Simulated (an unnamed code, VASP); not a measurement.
NaH in VASP and in the unnamed code

```xyz
2
Lattice="0.0000 2.3864 2.3864 2.3864 0.0000 2.3864 2.3864 2.3864 0.0000" Properties=species:S:1:pos:R:3 pbc="T T T"
Na    0.0000    0.0000    0.0000
H     2.3864    2.3864    2.3864
```

Alike in both runs: task single point; functional LDA; k mesh 6 × 6 × 6; occupations gaussian, width 0.1 eV; no spin polarisation.

```csv
,VASP,unnamed code
version,VASP 6.6.1,unnamed code
potentials or method,"VASP PAW LDA potentials, release 64 (Na_pv, H), cutoff 500 eV","scalar-relativistic, plane waves, PAW"
valence electrons in the cell,8,10
```

```tsv
	VASP	unnamed code	unnamed code less VASP
gap on the k mesh at the Fermi level (eV)	3.52	3.52	+0.001
least direct gap on the mesh (eV)	4.40	4.40	+0.004
pressure (GPa)	-1.4	-1.3	+0.10
```

LDA's correlation is that of Perdew and Zunger in VASP and of Perdew and Wang (1992) in the unnamed code. VASP's potentials hold 8 valence electrons a cell and the unnamed code's 10, so a difference there can come from the potentials and not from the codes.

Time and hardware:

- unnamed code: 0.32 s of wall time on 2 threads of an Arm Neoverse V1, started by `dft run input.yaml --threads 2 --pin off --max-ram 5120MiB --backend cpu --events-out ev --progress --plain --runs-dir out`.

Each run was timed once on a host shared with other jobs, which can slow it. A run may also have computed things that aren't shown. The unnamed code was a development build.
